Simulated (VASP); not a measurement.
# InAsH2 in VASP: further runs

Runs on InAsH2. Level: PBE+D3(BJ). Tasks: single point.

Everything below comes from runs of VASP 6.6.1. Logs are shortened: lines on timing, memory, paths and dates and some standing lists are left out, and cuts for length are marked.

### Step 1. The cell of the first run

The cell holds a slab with vacuum, 4 atoms: a = 4.335 Å, b = 4.335 Å, c = 18.670 Å, α = 90.00°, β = 90.00°, γ = 120.00°.

### Step 2. Single point, PBE+D3(BJ)

The input, INCAR:

```
  PREC = Accurate
  ENCUT = 400
  EDIFF = 1E-6
  ISMEAR = 0
  SIGMA = 0.05
  LREAL = F
  LASPH = T
  NELM = 120
  ALGO = Normal
  ISIF = 2
  LWAVE = F
  LCHARG = F
  LDIPOL = T
  IDIPOL = 3
  DIPOL = 0.5 0.5 0.338
  GGA = PE
  IVDW = 12
  NBANDS = 18
  GGA_COMPAT = F
  NELMDL = -8
```

The input, KPOINTS:

```
Automatic mesh
0
Gamma
  6 6 1
```

The input, POSCAR:

```
InAsH2
1.0
    4.3353547912      0.0000000000      0.0000000000
   -2.1676773956      3.7545273836      0.0000000000
    0.0000000000      0.0000000000     18.6695326066
In As H
1 1 2
Direct
    0.3333333333      0.6666666667      0.2501151317
    0.6666666667      0.3333333333      0.2142528195
   -0.1048357105      0.0000000000      0.4429426693
    0.1048357105      0.0000000000      0.4429426693
```

Potentials or basis: VASP PAW PBE potentials, release 64 (In_d, As, H).

The run is started by

```sh
$ cat potpaw_PBE.64/In_d/POTCAR potpaw_PBE.64/As/POTCAR potpaw_PBE.64/H/POTCAR > POTCAR
$ mpirun -np 1 vasp_std > vasp.out
```

OUTCAR:

```text
PREC = Accurate
   ENCUT = 400
   EDIFF = 1E-6
   ISMEAR = 0
   LREAL = F
   LASPH = T
   NELM = 120
   ISIF = 2
   GGA = PE
   IVDW = 12
   NELMDL = -8
 IVDW          = 12

 ion  position               nearest neighbor table
   1  0.333  0.667  0.250-   2 2.59   2 2.59   2 2.59
   2  0.667  0.333  0.214-   1 2.59   1 2.59   1 2.59
   3  0.895  0.000  0.443-
   4  0.105  0.000  0.443-

  LATTYP: Found a hexagonal cell.
 ALAT       =     4.3353547912
 C/A-ratio  =     4.3063448105

  Lattice vectors:

 A1 = (   4.3353547912,   0.0000000000,   0.0000000000)
 A2 = (  -2.1676773956,   3.7545273836,   0.0000000000)
 A3 = (   0.0000000000,   0.0000000000,  18.6695326066)

Analysis of symmetry for initial positions (statically):
=====================================================================
 Subroutine PRICEL returns:
 Original cell was already a primitive cell.

 Routine SETGRP: Setting up the symmetry group for a
 hexagonal supercell.

 Subroutine GETGRP returns: Found  2 space group operations
 (whereof  2 operations were pure point group operations)
 out of a pool of 24 trial point group operations.

The static configuration has the point symmetry C_1h.

Analysis of symmetry for dynamics (positions and initial velocities):
=====================================================================
 Subroutine PRICEL returns:
 Original cell was already a primitive cell.

 Routine SETGRP: Setting up the symmetry group for a
 hexagonal supercell.

 Subroutine GETGRP returns: Found  2 space group operations
 (whereof  2 operations were pure point group operations)
 out of a pool of 24 trial point group operations.

The dynamic configuration has the point symmetry C_1h.

 Subroutine INISYM returns: Found  2 space group operations
 (whereof  2 operations are pure point group operations),
 and found     1 'primitive' translations

----------------------------------------------------------------------------------------

                                     Primitive cell

  volume of cell :     303.8879

  direct lattice vectors                    reciprocal lattice vectors
     4.335354791  0.000000000  0.000000000     0.230661629  0.133172554  0.000000000
    -2.167677396  3.754527384  0.000000000     0.000000000  0.266345108  0.000000000
     0.000000000  0.000000000 18.669532607     0.000000000  0.000000000  0.053563205

  length of vectors
     4.335354791  4.335354791 18.669532607     0.266345108  0.266345108  0.053563205

  position of ions in fractional coordinates (direct lattice)
     0.333333333  0.666666667  0.250115132
     0.666666667  0.333333333  0.214252819
     0.895164290  0.000000000  0.442942669
     0.104835710  0.000000000  0.442942669

  ion indices of the primitive-cell ions
   primitive index   ion index
                 1           1
                 2           2
                 3           3
                 4           4

----------------------------------------------------------------------------------------

 KPOINTS: Automatic mesh

Automatic generation of k-mesh.
 Grid dimensions read from file:
 generate k-points for:    6    6    1

 Generating k-lattice:

  Cartesian coordinates                     Fractional coordinates (reciprocal lattice)
     0.038443605  0.022195426  0.000000000     0.166666667  0.000000000  0.000000000
     0.000000000  0.044390851  0.000000000     0.000000000  0.166666667  0.000000000
     0.000000000  0.000000000  0.053563205     0.000000000  0.000000000  1.000000000

  Length of vectors
     0.044390851  0.044390851  0.053563205

  Shift w.r.t. Gamma in fractional coordinates (k-lattice)
     0.000000000  0.000000000  0.000000000

 Subroutine IBZKPT returns following result:
 ===========================================

 Found     13 irreducible k-points:

 Following reciprocal coordinates:
            Coordinates               Weight
  0.000000  0.000000  0.000000      1.000000
  0.166667  0.000000  0.000000      4.000000
  0.000000  0.166667  0.000000      2.000000
  0.333333  0.000000  0.000000      4.000000
  0.000000  0.333333  0.000000      2.000000
  0.500000  0.000000  0.000000      2.000000
  0.000000  0.500000  0.000000      1.000000
  0.166667  0.166667  0.000000      4.000000
 -0.333333  0.166667  0.000000      2.000000
  0.333333  0.166667  0.000000      4.000000
 -0.166667  0.500000  0.000000      4.000000
  0.500000  0.333333  0.000000      4.000000
  0.333333  0.333333  0.000000      2.000000
   k-points           NKPTS =     13   k-points in BZ     NKDIM =     13   number of bands    NBANDS=     18
   number of dos      NEDOS =    301   number of ions     NIONS =      4
   total plane-waves  NPLWV =  98784
   dimension x,y,z NGX =    28 NGY =   28 NGZ =  126
   dimension x,y,z NGXF=    56 NGYF=   56 NGZF=  252
   ions per type =               1   1   2
   NGX,Y,Z   is equivalent  to a cutoff of  10.74, 10.74, 11.22 a.u.
   NGXF,Y,Z  is equivalent  to a cutoff of  21.47, 21.47, 22.44 a.u.
 SYSTEM =  unknown system
   PREC   = accura    normal or accurate (medium, high low for compatibility)
   ISTART =      0    job   : 0-new  1-cont  2-samecut
   ICHARG =      2    charge: 1-file 2-atom 10-const
   ISPIN  =      1    spin polarized calculation?
   LNONCOLLINEAR =      F non collinear calculations
   LSORBIT =      F    spin-orbit coupling
   LASPH  =      T    aspherical Exc in radial PAW
   ENCUT  =  400.0 eV  29.40 Ry    5.42 a.u.   7.07  7.07 30.45*2*pi/ulx,y,z
   NELM   =    120;   NELMIN=  2; NELMDL= -8     # of ELM steps
   EDIFF  = 0.1E-05   stopping-criterion for ELM
   LREAL  =      F    real-space projection
   EDIFFG = 0.1E-04   stopping-criterion for IOM
   NSW    =      0    number of steps for IOM
   IBRION =     -1    ionic relax: 0-MD 1-quasi-New 2-CG
   NFREE  =      0    steps in history (QN), initial steepest desc. (CG)
   ISIF   =      2    stress and relaxation
   ISYM   =      2    0-nonsym 1-usesym 2-fastsym
   POTIM  = 0.5000    time-step for ionic-motion
   TEBEG  =    0.0;   TEEND  =   0.0 temperature during run
   PSTRESS=    0.0 pullay stress
   NELECT =      20.0000    total number of electrons
   NUPDOWN=      -1.0000    fix difference up-down
   EMIN   =  10.00;   EMAX   =-10.00  energy-range for DOS
   EFERMI =   0.00;   METHOD = LEGACY
   ISMEAR =     0;   SIGMA  =   0.05  broadening in eV -4-tet -1-fermi 0-gaus
   EFERMI_NEDOS =   21; number of points for ismear=-14 and -15
   IALGO  =     38    algorithm
   IMIX   =      4    mixing-type and parameters
     AMIX     =   0.40;   BMIX     =  1.00
     AMIX_MAG =   1.60;   BMIX_MAG =  1.00
  volume/ion in A,a.u.               =      75.97       512.68
  Fermi-wavevector in a.u.,A,eV,Ry     =   0.660968  1.249048  5.944094  0.436879
  Thomas-Fermi vector in A             =   1.733581
   LORBIT       =      0    0 simple, 1 ext, 2 COOP (PROOUT), +10 PAW based schemes
   GGA     = PE    functional components
   LHFCALC =     F    Hartree Fock is set to
   AEXX    =    0.0000 exact exchange contribution
   IVDW    =    12    specifies the selected vdW correction
   LEPSILON=     F    determine dielectric tensor
   LRPA    =     F    only Hartree local field effects (RPA)
 non-spin polarized calculation
 Gauss-broadening in eV      SIGMA  =   0.05
  energy-cutoff  :      400.00
  volume of cell :      303.89
 maximum number of plane-waves:      5540
   NGX = 15   NGY = 15   NGZ = 61

 dipolmoment           0.000000      0.000000      0.000073 electrons x Angstroem

 number of electron      19.9999993 magnetization

 dipolmoment           0.000000      0.000000     -0.082032 electrons x Angstroem

 Free energy of the ion-electron system (eV)
  ---------------------------------------------------
  ext. energy  EPLUGINS =         0.00000000
  ---------------------------------------------------
  free energy    TOTEN  =       -13.36587456 eV

  energy without entropy =      -13.36587456  energy(sigma->0) =      -13.36587456

 E-fermi :  -2.9027     XC(G=0):  -2.8810

 val. band max:       -3.1369967326   @ k =   0.0000   0.0000   0.0000
 cond. band min:      -2.2897020177   @ k =   0.0000   0.0000   0.0000
 fundamental gap:      0.8472947149
 Fermi energy:        -2.9026985958

 k-point     1 :       0.0000    0.0000    0.0000
  band No.  band energies     occupation
      1     -17.2253      2.00000
      2     -17.1105      2.00000
      3     -17.1105      2.00000
      4     -17.0247      2.00000
      5     -17.0247      2.00000
      6     -13.5372      2.00000
[... 10 lines left out ...]
     17       2.5147      0.00000
     18       3.2506      0.00000

 k-point     2 :       0.1667    0.0000    0.0000
  band No.  band energies     occupation
      1     -17.2209      2.00000
      2     -17.1199      2.00000
      3     -17.1059      2.00000
      4     -17.0289      2.00000
      5     -17.0159      2.00000
      6     -13.3284      2.00000
[... 10 lines left out ...]
     17       2.6377      0.00000
     18       3.0262      0.00000

 k-point     3 :       0.0000    0.1667    0.0000
  band No.  band energies     occupation
      1     -17.2209      2.00000
      2     -17.1199      2.00000
      3     -17.1059      2.00000
      4     -17.0289      2.00000
      5     -17.0159      2.00000
      6     -13.3284      2.00000
[... 10 lines left out ...]
     17       2.6682      0.00000
     18       3.1165      0.00000

 k-point     4 :       0.3333    0.0000    0.0000
  band No.  band energies     occupation
      1     -17.2241      2.00000
      2     -17.1273      2.00000
      3     -17.1003      2.00000
      4     -17.0367      2.00000
      5     -16.9946      2.00000
      6     -12.8092      2.00000
[... 144 lines left out ...]
      4     -17.0372      2.00000
      5     -16.9891      2.00000
      6     -12.4718      2.00000
[... 10 lines left out ...]
     17       3.6209      0.00000
     18       4.0932      0.00000

 k-point    12 :       0.5000    0.3333    0.0000
  band No.  band energies     occupation
      1     -17.2233      2.00000
      2     -17.1281      2.00000
      3     -17.1015      2.00000
      4     -17.0372      2.00000
      5     -16.9891      2.00000
      6     -12.4719      2.00000
[... 10 lines left out ...]
     17       3.7486      0.00000
     18       4.1136      0.00000

 k-point    13 :       0.3333    0.3333    0.0000
  band No.  band energies     occupation
      1     -17.2186      2.00000
      2     -17.1286      2.00000
      3     -17.1040      2.00000
      4     -17.0354      2.00000
      5     -16.9913      2.00000
      6     -12.2771      2.00000
[... 10 lines left out ...]
     17       4.1502      0.00000
     18       4.5482      0.00000

------------------------ aborting loop because EDIFF is reached ----------------------------------------

 vacuum level on the upper side and lower side of the slab       (xc-potential included)        -0.456         0.426

 Edisp (eV)   -0.32539

 E8    (eV) :    -0.1458

  FORCE on cell =-STRESS in cart. coord.  units (eV):
  Direction    XX          YY          ZZ          XY          YZ          ZX
  --------------------------------------------------------------------------------------
  -------------------------------------------------------------------------------------
  Total      -3.10895    -0.16814    -0.25461     0.00000     0.02270     0.00000
  in kB     -16.39119    -0.88646    -1.34238     0.00000     0.11969     0.00000
  external pressure =       -6.21 kB  Pullay stress =        0.00 kB

 VOLUME and BASIS-vectors are now :
 -----------------------------------------------------------------------------
  energy-cutoff  :      400.00
  volume of cell :      303.89
      direct lattice vectors                 reciprocal lattice vectors
     4.335354791  0.000000000  0.000000000     0.230661629  0.133172554  0.000000000
    -2.167677396  3.754527384  0.000000000     0.000000000  0.266345108  0.000000000
     0.000000000  0.000000000 18.669532607     0.000000000  0.000000000  0.053563205

 POSITION                                       TOTAL-FORCE (eV/Angst)
 -----------------------------------------------------------------------------------
     -0.00000      2.50302      4.66953        -0.000000     -0.002077      0.038391
      2.16768      1.25151      4.00000        -0.000000     -0.003577     -0.002428
      3.88085      0.00000      8.26953         3.238139      0.002827     -0.017981
      0.45450      0.00000      8.26953        -3.238139      0.002827     -0.017981
 -----------------------------------------------------------------------------------
    total drift:                               -0.000000     -0.000008      0.000136

  FREE ENERGIE OF THE ION-ELECTRON SYSTEM (eV)
  ---------------------------------------------------
  free  energy   TOTEN  =       -13.6912671928 eV

  energy  without entropy=      -13.6912671928  energy(sigma->0) =      -13.69126719

 vacuum level on the upper side and lower side of the slab         1.369         2.246
```

Run time: 2 min. Hardware: 1 thread of Intel Xeon 8481C, shared host; peak memory 0.33 GiB.

What came out:

```
Free energy                : -13.6913 eV
Largest force              : 3.238 eV/Å
Band gap on the k mesh     : 0.85 eV
Dispersion energy per atom : -0.081 eV
```

Forces on the atoms (eV/Å):
```
In   0.000 -0.002  0.038
As   0.000 -0.004 -0.002
H    3.238  0.003 -0.018
H   -3.238  0.003 -0.018
```

Caveat: spin-orbit coupling is left out, which moves the levels of the heavy elements.

### Step 3. Single point, PBE+D3(BJ)

The input, INCAR:

```
PREC     = Accurate       # precision mode
ENCUT    = 400            # plane-wave cutoff, eV
EDIFF    = 1E-6           # SCF threshold, eV
ISMEAR   = 0              # smearing method
SIGMA    = 0.05           # smearing width, eV
LREAL    = F              # projectors in reciprocal space
LASPH    = T              # aspherical terms in the spheres
NELM     = 120            # most SCF steps
ALGO     = Normal         # electronic algorithm
ISIF     = 2              # what is computed and relaxed
LWAVE    = F              # write WAVECAR
LCHARG   = F              # write CHGCAR
LDIPOL   = T            
IDIPOL   = 3            
DIPOL    = 0.5 0.5 0.296
GGA      = PE             # functional
IVDW     = 12             # dispersion correction
NBANDS   = 18             # bands
GGA_COMPAT= F            
NELMDL   = -8
```

The input, KPOINTS:

```
regular mesh
0
Gamma
  6 6 1
```

Edit POSCAR of step 2 so:

```diff
@@ -10,3 +10,3 @@
     0.6666666667      0.3333333333      0.2142528195
-   -0.1048357105      0.0000000000      0.4429426693
-    0.1048357105      0.0000000000      0.4429426693
+   -0.1048357105      0.0000000000      0.3599197017
+    0.1048357105      0.0000000000      0.3599197017
```

Potentials or basis: VASP PAW PBE potentials, release 64 (In_d, As, H).

The run is started by

```sh
$ cat potpaw_PBE.64/In_d/POTCAR potpaw_PBE.64/As/POTCAR potpaw_PBE.64/H/POTCAR > POTCAR
$ mpirun -np 1 vasp_std > vasp.out
```

It took 2.4 min on 1 thread of Intel Xeon (Emerald Rapids), shared host; peak memory 0.33 GiB.

It converged, with:

```
Free energy                : -13.6739 eV
Largest force              : 2.894 eV/Å
Band gap on the k mesh     : 0.86 eV
Dispersion energy per atom : -0.101 eV
```

Forces on the atoms (eV/Å):
```
In   0.000 -0.012 -0.094
As   0.000 -0.049 -0.064
H    2.893  0.031  0.079
H   -2.893  0.031  0.079
```

Levels at points of the mesh, in eV from the valence-band top:
```csv
k point,band 7,band 8,band 9,band 10,band 11,band 12,band 13,band 14
"(0.00, 0.00, 0.00)",-5.67,-1.63,0.00,0.00,0.86,4.22,4.52,4.58
"(0.50, 0.00, 0.00)",-5.56,-4.65,-1.26,-0.62,1.51,2.91,4.42,6.63
"(0.00, 0.50, 0.00)",-5.66,-4.61,-1.27,-0.51,1.66,3.04,5.12,5.41
```

Caveat: spin-orbit coupling is left out, which moves the levels of the heavy elements.
